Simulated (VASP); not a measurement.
Crystal: NbTe.

```
Te Nb
1.0
     3.70297    0.00000    0.00000
    -1.85149    3.20687    0.00000
     0.00000    0.00000    3.69421
Te Nb
1 1
Direct
  0.66667 0.33333 0.00000
  0.00000 0.00000 0.50000
```

- Program: VASP 6.6.1
- Task: relaxation of cell and atoms
- Functional: BLYP
- Dispersion: D3(BJ)
- Potentials or basis: VASP PAW PBE potentials, release 64 (Te, Nb_sv)
- Cutoff: 600 eV
- k mesh: 8 × 8 × 7
- Occupations: fermi-dirac, width 0.05 eV
- Spin: no spin polarisation

At the start: pressure -4.5 GPa; volume 21.93 Å³/atom.

Where does the relaxation end?

Over 8 steps the energy falls by 13.3 meV/atom and the volume is 21.04 Å³/atom (-4.1 %); space group P-6m2 (No. 187, to 0.1 Å) before and after.

The path:
```
step  energy change (eV)  largest force (eV/Å)  pressure (GPa)  volume (Å³)
   1              0.0000                0.0000           -4.46        43.87
   2              0.0214                0.0000            7.41        40.10
   3             -0.0242                0.0000            0.00        42.22
   4             -0.0242                0.0000            0.06        42.19
   5             -0.0263                0.0000            0.08        42.12
   6             -0.0266                0.0000            0.07        42.10
   7             -0.0266                0.0000            0.05        42.09
   8             -0.0266                0.0000            0.04        42.08
```

Final structure:
```yaml
crystal:
  lattice:
    - [3.62976, 0.00000, 0.00000]
    - [-1.81488, 3.14347, 0.00000]
    - [0.00000, 0.00000, 3.68831]
  atoms:
    - { symbol: Te, position: [0.66667, 0.33333, 0.00000] }
    - { symbol: Nb, position: [0.00000, 0.00000, 0.50000] }
```

Caveat: the dispersion term is far too large for a dense solid, which distorts pressure and volume; the PAW data sets were made with another functional, which shifts forces and pressure a little; an odd number of electrons without spin polarisation forces a metal; a magnetic or distorted state may lie lower.

The BLYP+D3(BJ) cell relaxation behind this (2 atoms in its input) took 2.3 min of wall time on one MPI rank of AMD EPYC 9R45 (Zen 5). The command was `mpirun -np 1 vasp_std > vasp.out`. The host was shared with other jobs.
